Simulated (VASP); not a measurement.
# LiSn2 (P6/mmm) in VASP: settings compared

The runs below take LiSn2 through single point, with PBE, LDA.

Program: VASP 6.6.1. These are calculated values, not measurements. Logs are shortened: lines on timing, memory, paths and dates and some standing lists are left out, and cuts for length are marked.

## Step 1: The cell of the first run

It takes space group P6/mmm (No. 191, hexagonal). The conventional cell has a = 5.234 Å, b = 5.234 Å, c = 3.143 Å, α = 90.00°, β = 90.00°, γ = 120.00°. Li (site symmetry 6/mmm) has 2 Li at 3.14 Å and 12 Sn at 3.41 Å within 4.1 Å. Sn (site symmetry -6m2) has 5 Sn at 3.02 to 3.14 Å and 6 Li at 3.41 Å within 4.0 Å.

## Step 2: Single point, PBE

POSCAR reads:

```
LiSn2
1.0
    5.2341074103      0.0000000000      0.0000000000
   -2.6170537052      4.5328699834      0.0000000000
    0.0000000000      0.0000000000      3.1432210663
Li Sn
1 2
Direct
    0.0000000000      0.0000000000      0.5000000000
    0.3333333333      0.6666666667      0.0000000000
    0.6666666667      0.3333333333      0.0000000000
```

INCAR.step1 reads:

```
SYSTEM = LiSn2
  PREC = Accurate
  ENCUT = 520
  EDIFF = 1E-6
  ISMEAR = 0
  SIGMA = 0.1
  LREAL = .FALSE.
  LASPH = .TRUE.
  NELM = 80
  ALGO = Fast
  ISIF = 2
  LWAVE = .FALSE.
  LCHARG = .TRUE.
  GGA = PE
  NBANDS = 22
```

KPOINTS.step1 reads:

```
Automatic mesh
0
G
  12 12 14
  0 0 0
```

INCAR.step2 reads:

```
SYSTEM = LiSn2
  PREC = Accurate
  ENCUT = 520
  EDIFF = 1E-6
  ISMEAR = -5
  SIGMA = 0.1
  LREAL = .FALSE.
  LASPH = .TRUE.
  NELM = 80
  ALGO = Fast
  ISIF = 2
  LWAVE = .FALSE.
  LCHARG = .FALSE.
  GGA = PE
  LORBIT = 10
  NBANDS = 22
  NEDOS = 1001
  ICHARG = 11
```

KPOINTS.step2 reads:

```
Automatic mesh
0
G
  18 18 21
  0 0 0
```

Potentials or basis: VASP PAW PBE potentials, release 64 (Li_sv, Sn_d).

Started as:

```sh
$ cat potpaw_PBE.64/Li_sv/POTCAR potpaw_PBE.64/Sn_d/POTCAR > POTCAR
$ cp INCAR.step1 INCAR
$ cp KPOINTS.step1 KPOINTS
$ mpirun -np 1 vasp_std > vasp.out
$ cp INCAR.step2 INCAR
$ cp KPOINTS.step2 KPOINTS
$ mpirun -np 1 vasp_std > vasp.out
```

OUTCAR:

```text
SYSTEM = LiSn2
   PREC = Accurate
   ENCUT = 520
   EDIFF = 1E-6
   ISMEAR = -5
   LREAL = .FALSE.
   LASPH = .TRUE.
   NELM = 80
   ISIF = 2
   GGA = PE
   LORBIT = 10
   ICHARG = 11

 ion  position               nearest neighbor table
   1  0.000  0.000  0.500-
   2  0.333  0.667  0.000-   3 3.02   3 3.02   3 3.02
   3  0.667  0.333  0.000-   2 3.02   2 3.02   2 3.02

  LATTYP: Found a hexagonal cell.
 ALAT       =     5.2341074103
 C/A-ratio  =     0.6005266648

  Lattice vectors:

 A1 = (   5.2341074103,   0.0000000000,   0.0000000000)
 A2 = (  -2.6170537052,   4.5328699834,   0.0000000000)
 A3 = (   0.0000000000,   0.0000000000,   3.1432210663)

Analysis of symmetry for initial positions (statically):
=====================================================================
 Subroutine PRICEL returns:
 Original cell was already a primitive cell.

 Routine SETGRP: Setting up the symmetry group for a
 hexagonal supercell.

 Subroutine GETGRP returns: Found 24 space group operations
 (whereof 24 operations were pure point group operations)
 out of a pool of 24 trial point group operations.

The static configuration has the point symmetry D_6h.

Analysis of symmetry for dynamics (positions and initial velocities):
=====================================================================
 Subroutine PRICEL returns:
 Original cell was already a primitive cell.

 Routine SETGRP: Setting up the symmetry group for a
 hexagonal supercell.

 Subroutine GETGRP returns: Found 24 space group operations
 (whereof 24 operations were pure point group operations)
 out of a pool of 24 trial point group operations.

The dynamic configuration has the point symmetry D_6h.

 Subroutine INISYM returns: Found 24 space group operations
 (whereof 24 operations are pure point group operations),
 and found     1 'primitive' translations

----------------------------------------------------------------------------------------

                                     Primitive cell

  volume of cell :      74.5746

  direct lattice vectors                    reciprocal lattice vectors
     5.234107410  0.000000000  0.000000000     0.191054543  0.110305392  0.000000000
    -2.617053705  4.532869983  0.000000000     0.000000000  0.220610784  0.000000000
     0.000000000  0.000000000  3.143221066     0.000000000  0.000000000  0.318144979

[... 86 lines left out ...]
   NELM   =     80;   NELMIN=  2; NELMDL=  0     # of ELM steps
   EDIFF  = 0.1E-05   stopping-criterion for ELM
   LREAL  =      F    real-space projection
   EDIFFG = 0.1E-04   stopping-criterion for IOM
   NSW    =      0    number of steps for IOM
   IBRION =     -1    ionic relax: 0-MD 1-quasi-New 2-CG
   NFREE  =      0    steps in history (QN), initial steepest desc. (CG)
   ISIF   =      2    stress and relaxation
   ISYM   =      2    0-nonsym 1-usesym 2-fastsym
   POTIM  = 0.5000    time-step for ionic-motion
   TEBEG  =    0.0;   TEEND  =   0.0 temperature during run
   PSTRESS=    0.0 pullay stress
   NELECT =      31.0000    total number of electrons
   NUPDOWN=      -1.0000    fix difference up-down
   EMIN   =  10.00;   EMAX   =-10.00  energy-range for DOS
   EFERMI =   0.00;   METHOD = LEGACY
   ISMEAR =    -5;   SIGMA  =   0.10  broadening in eV -4-tet -1-fermi 0-gaus
   EFERMI_NEDOS =   21; number of points for ismear=-14 and -15
   IALGO  =     68    algorithm
   IMIX   =      4    mixing-type and parameters
     AMIX     =   0.40;   BMIX     =  1.00
     AMIX_MAG =   1.60;   BMIX_MAG =  1.00
  volume/ion in A,a.u.               =      24.86       167.75
  Fermi-wavevector in a.u.,A,eV,Ry     =   1.221795  2.308858 20.310557  1.492784
  Thomas-Fermi vector in A             =   2.356965
   LORBIT       =     10    0 simple, 1 ext, 2 COOP (PROOUT), +10 PAW based schemes
   GGA     = PE    functional components
   LHFCALC =     F    Hartree Fock is set to
   AEXX    =    0.0000 exact exchange contribution
   IVDW    =     0    specifies the selected vdW correction
   LEPSILON=     F    determine dielectric tensor
   LRPA    =     F    only Hartree local field effects (RPA)
 non-spin polarized calculation
 RMM-DIIS sequential band-by-band and
 Fermi weights with tetrahedron method with Bloechl corrections
  energy-cutoff  :      520.00
  volume of cell :       74.57
 maximum number of plane-waves:      2037
 NGX is ok and might be reduce to    40

 number of electron      30.9999983 magnetization

 Free energy of the ion-electron system (eV)
  ---------------------------------------------------
  ext. energy  EPLUGINS =         0.00000000
  ---------------------------------------------------
  free energy    TOTEN  =       -10.07910464 eV

  energy without entropy =      -10.07910464  energy(sigma->0) =      -10.07910464

 E-fermi :   6.1598     XC(G=0):  -9.4064

 val. band max:        6.2538626152   @ k =   0.2778   0.2222   0.2381
 cond. band min:       6.1181824694   @ k =   0.1111   0.1111   0.0952
 fundamental gap:     -0.1356801458
 Fermi energy:         6.1597867557

 k-point     1 :       0.0000    0.0000    0.0000
  band No.  band energies     occupation
      1     -41.2725      2.00000
      2     -15.4269      2.00000
      3     -15.2981      2.00000
      4     -15.2981      2.00000
      5     -15.2808      2.00000
      6     -15.1986      2.00000
[... 589 lines left out ...]
     21      12.6349      0.00000
     22      13.3527      0.00000

 [... further k-points ...]
[... 5 lines left out ...]
  --------------------------------------------------------------------------------------
  -------------------------------------------------------------------------------------
  Total       -0.1066542     -0.1066542     -0.1628443      0.0000000      0.0000000      0.0000000
  in kB       -2.2913835     -2.2913835     -3.4985836      0.0000000      0.0000000      0.0000000
  external PRESSURE =      -2.6937835 kB  Pullay stress =       0.0000000 kB

 VOLUME and BASIS-vectors are now :
 -----------------------------------------------------------------------------
  energy-cutoff  :      520.00
  volume of cell :       74.57
      direct lattice vectors                 reciprocal lattice vectors
     5.234107410  0.000000000  0.000000000     0.191054543  0.110305392  0.000000000
    -2.617053705  4.532869983  0.000000000     0.000000000  0.220610784  0.000000000
     0.000000000  0.000000000  3.143221066     0.000000000  0.000000000  0.318144979

 POSITION                                       TOTAL-FORCE (eV/Angst)
 -----------------------------------------------------------------------------------
      0.00000      0.00000      1.57161        -0.000000      0.000000      0.000000
     -0.00000      3.02191      0.00000         0.000000     -0.000000      0.000000
      2.61705      1.51096      0.00000        -0.000000      0.000000      0.000000
 -----------------------------------------------------------------------------------
    total drift:                                0.000000     -0.000000     -0.000000

  FREE ENERGIE OF THE ION-ELECTRON SYSTEM (eV)
  ---------------------------------------------------
  free  energy   TOTEN  =       -10.0791046421 eV

  energy  without entropy=      -10.0791046421  energy(sigma->0) =      -10.07910464

 total charge

# of ion       s       p       d       tot
------------------------------------------
    1        2.010   0.034   0.000   2.044
    2        1.224   1.046   9.968  12.237
    3        1.224   1.046   9.968  12.237
--------------------------------------------------
tot          4.458   2.125  19.935  26.518
```

OSZICAR.step1:

```text
N       E                     dE             d eps       ncg     rms          rms(c)
DAV:   1     0.244831577658E+03    0.24483E+03   -0.15690E+04  6718   0.196E+03
DAV:   2     0.175617254309E+02   -0.22727E+03   -0.22097E+03  6754   0.461E+02
DAV:   3    -0.829150237868E+01   -0.25853E+02   -0.25517E+02 10086   0.139E+02
[... 11 lines left out ...]
RMM:  15    -0.100867016502E+02   -0.31763E-05   -0.48430E-05  9592   0.340E-02    0.248E-03
RMM:  16    -0.100867036057E+02   -0.19555E-05   -0.31292E-05  9099   0.280E-02    0.289E-03
RMM:  17    -0.100867059951E+02   -0.23893E-05   -0.22892E-05  8785   0.220E-02    0.266E-03
RMM:  18    -0.100867101337E+02   -0.41386E-05   -0.16490E-05  8713   0.187E-02    0.343E-03
RMM:  19    -0.100867112004E+02   -0.10667E-05   -0.12145E-05  8103   0.150E-02    0.299E-03
RMM:  20    -0.100867103611E+02    0.83931E-06   -0.83309E-06  7964   0.126E-02
   1 F= -.10086710E+02 E0= -.10083664E+02  d E =-.609213E-02
```

Wall time 6.4 min (1 thread of Intel Xeon 6975P-C (Granite Rapids), shared host); peak memory 0.62 GiB.

What came out:

```
Valence electrons inside the program's atomic spheres : Li 2.04; Sn 12.24
```

Levels at points of the mesh, in eV from the Fermi level:
| k point | band 12 | band 13 | band 14 | band 15 | band 16 | band 17 | band 18 | band 19 | band 20 | band 21 |
| --- | --- | --- | --- | --- | --- | --- | --- | --- | --- | --- |
| (0.00, 0.00, 0.00) | -10.37 | -5.02 | -2.47 | -2.47 | -0.39 | -0.39 | 2.04 | 4.68 | 8.36 | 9.46 |
| (0.50, 0.00, 0.00) | -9.25 | -7.97 | -3.65 | -2.33 | 3.14 | 3.75 | 4.43 | 5.06 | 5.99 | 6.57 |

Caveat: the cutoff is under 1.25 times the usual one of these potentials, so pressure, stress and relaxed cells hold a basis-set (Pulay) error; spin-orbit coupling is left out, which moves the levels of the heavy elements.

## Step 3: Single point, LDA

POSCAR is that of step 2.

INCAR.step1 reads:

```
SYSTEM = LiSn2
PREC = Accurate
ENCUT = 520
EDIFF = 1E-7
ISMEAR = 0
SIGMA = 0.1
LREAL = .FALSE.
LASPH = .TRUE.
NELM = 80
ALGO = Fast
ISIF = 2
LWAVE = .FALSE.
LCHARG = .TRUE.
GGA = CA
NBANDS = 22
```

KPOINTS.step1 is that of step 2.

INCAR.step2 reads:

```
SYSTEM = LiSn2
PREC = Accurate
ENCUT = 520
EDIFF = 1E-7
ISMEAR = -5
SIGMA = 0.1
LREAL = .FALSE.
LASPH = .TRUE.
NELM = 80
ALGO = Fast
ISIF = 2
LWAVE = .FALSE.
LCHARG = .FALSE.
GGA = CA
LORBIT = 11
NBANDS = 22
NEDOS = 1001
ICHARG = 11
```

KPOINTS.step2 is that of step 2.

Potentials or basis: VASP PAW LDA potentials, release 64 (Li_sv, Sn_d).

Started as:

```sh
$ cat potpaw_LDA.64/Li_sv/POTCAR potpaw_LDA.64/Sn_d/POTCAR > POTCAR
$ cp INCAR.step1 INCAR
$ cp KPOINTS.step1 KPOINTS
$ mpirun -np 1 vasp_std > vasp.out
$ cp INCAR.step2 INCAR
$ cp KPOINTS.step2 KPOINTS
$ mpirun -np 1 vasp_std > vasp.out
```

Run time: 31 min. Hardware: 1 thread of Intel Xeon Platinum 8259CL at 2.50GHz (Skylake/Cascade Lake), shared host; peak memory 0.62 GiB.

Results (log left out):

| Quantity | Value |
| --- | --- |
| Valence electrons inside the program's atomic spheres | Li 2.05; Sn 12.26 |

Levels at points of the mesh, in eV from the Fermi level:
| k point | band 12 | band 13 | band 14 | band 15 | band 16 | band 17 | band 18 | band 19 | band 20 | band 21 |
| --- | --- | --- | --- | --- | --- | --- | --- | --- | --- | --- |
| (0.00, 0.00, 0.00) | -10.40 | -5.11 | -2.46 | -2.46 | -0.37 | -0.37 | 2.09 | 4.62 | 8.43 | 9.31 |
| (0.50, 0.00, 0.00) | -9.28 | -8.01 | -3.64 | -2.31 | 3.10 | 3.74 | 4.45 | 5.09 | 5.92 | 6.52 |

Caveat: the cutoff is under 1.25 times the usual one of these potentials, so pressure, stress and relaxed cells hold a basis-set (Pulay) error; spin-orbit coupling is left out, which moves the levels of the heavy elements.
